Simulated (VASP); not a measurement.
**CsI: single point with r2SCAN**

CsI:

```xyz
4
Lattice="6.2783 0.0000 0.0000 -3.1391 5.7463 0.0000 0.0000 0.0000 7.7314" Properties=species:S:1:pos:R:3 pbc="T T T"
Cs    0.0000    3.8856    1.9329
Cs    3.1391    1.8607    5.7986
I     3.1391    1.8711    1.9329
I     0.0000    3.8752    5.7986
```

This cell differs from its parent crystal: uniaxial x strain -5.4%.

```yaml
Program: VASP 6.6.1
Task: single point
Functional: r2SCAN
Potentials_or_basis: VASP PAW PBE potentials, release 64 (Cs_sv, I)
Cutoff: 520 eV
k_mesh: 6 × 6 × 4
Occupations: gaussian, width 0.01 eV
Spin: no spin polarisation
Dipole_correction: no
Further_INCAR_settings: ALGO = Normal; EDIFF = 1e-06; NBANDS = 24
```

| Quantity | Value |
| --- | --- |
| Pressure | 0.4 GPa |
| Largest force | 0.005 eV/Å |
| Band gap on the k mesh | 4.36 eV, direct |

Forces in eV/Å, atoms in the order of the input:
```
Cs   0.000  0.003  0.000
Cs   0.000 -0.003  0.000
I    0.000 -0.005  0.000
I    0.000  0.005  0.000
```

Stress tensor (GPa, compression positive):
```
0.58 0.00 0.00
0.00 0.61 0.00
0.00 0.00 0.13
```

Levels at points of the mesh, in eV from the valence-band top:
| k point | band 14 | band 15 | band 16 | band 17 | band 18 | band 19 |
| --- | --- | --- | --- | --- | --- | --- |
| (0.00, 0.00, 0.00) | -0.27 | -0.25 | 0.00 | 4.36 | 5.97 | 6.17 |
| (0.50, 0.00, 0.00) | -0.19 | -0.12 | -0.10 | 5.48 | 5.55 | 5.60 |
| (0.00, 0.50, 0.00) | -0.20 | -0.12 | -0.10 | 5.36 | 5.72 | 5.73 |
| (0.00, 0.00, 0.50) | -0.31 | -0.31 | -0.31 | 5.26 | 5.26 | 7.20 |
| (0.50, 0.00, 0.50) | -0.28 | -0.18 | -0.18 | 5.74 | 5.74 | 6.79 |
| (0.00, 0.50, 0.50) | -0.29 | -0.18 | -0.18 | 5.68 | 5.68 | 6.94 |

It took 15 min on 1 thread of Intel(R) Xeon(R) Platinum 8259CL CPU @ 2.50GHz (Skylake/Cascade Lake) (shared host), peak memory 0.53 GiB.

Caveat: the cell differs from its parent crystal (uniaxial x strain -5.4%); the PAW data sets were made with another functional, which shifts forces and pressure a little; spin-orbit coupling is left out, which moves the levels of the heavy elements. A k mesh can miss the band edges.
